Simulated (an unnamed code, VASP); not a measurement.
One calculation of Si5PdW, two programs

```xyz
14
Lattice="6.1900 -6.1900 0.0000 6.1900 6.1900 0.0000 0.0000 0.0000 2.6900" Properties=species:S:1:pos:R:3 pbc="T T T"
Si    6.1900    0.0000    0.0000
Si   10.1516    1.4237    0.0000
Si   10.1516   -1.4237    0.0000
Si    2.2284    1.4237    0.0000
Si    2.2284   -1.4237    0.0000
Si    0.0000    0.0000    0.0000
Si    7.6137    2.2284    0.0000
Si    4.7663    2.2284    0.0000
Si    4.7663   -2.2284    0.0000
Si    7.6137   -2.2284    0.0000
Pd    3.9616    0.0000    1.3450
Pd    8.4184    0.0000    1.3450
W     6.1900   -3.9616    1.3450
W     6.1900    3.9616    1.3450
```

Alike in both runs: task relaxation of cell and atoms; functional PBE; k mesh 2 × 2 × 6; occupations gaussian, width 0.2 eV; no spin polarisation.

|  | VASP | unnamed code |
| --- | --- | --- |
| version | VASP 6.6.1 | unnamed code |
| potentials or method | VASP PAW PBE potentials, release 64 (Si, Pd, W_sv) | scalar-relativistic, plane waves, PAW |
| plane-wave cutoff (eV) | 600 | 420 |
| valence electrons in the cell | 88 | 104 |

|  | VASP | unnamed code | unnamed code less VASP |
| --- | --- | --- | --- |
| gap on the k mesh at the Fermi level, each at its own relaxed structure (eV) | none | none | - |
| relaxed volume (Å³/atom) | 14.98 | 14.97 | -0.013 |
| relaxed length of the cell vector where the two differ most in proportion (Å) | 2.845 | 2.825 | -0.0200 |

A gap of «none» marks a metal or a gap that the smearing closes. VASP's potentials hold 88 valence electrons a cell and the unnamed code's 104, so a difference there can come from the potentials and not from the codes.

The k mesh is coarse, so the values compare programs but aren't converged. Neither program's run includes spin-orbit coupling.

Cost of the runs:

|  | VASP | unnamed code |
| --- | --- | --- |
| wall time | not given | 69 s |
| run on | 1 core | 1 thread |
| processor | virtual AMD Turin | Intel Xeon at 2.7 GHz |
| launch command | `mpirun -np 1 vasp_std > vasp.out` | `dft run input.yaml --threads 1 --pin off --max-ram 2560MiB --backend cpu --events-out ev --progress --plain --runs-dir out` |

Each run was timed once on a host shared with other jobs, which can slow it. The unnamed code's time covers its whole relaxation, of 5 steps. The unnamed code was a development build. These times show the scale of the cost.
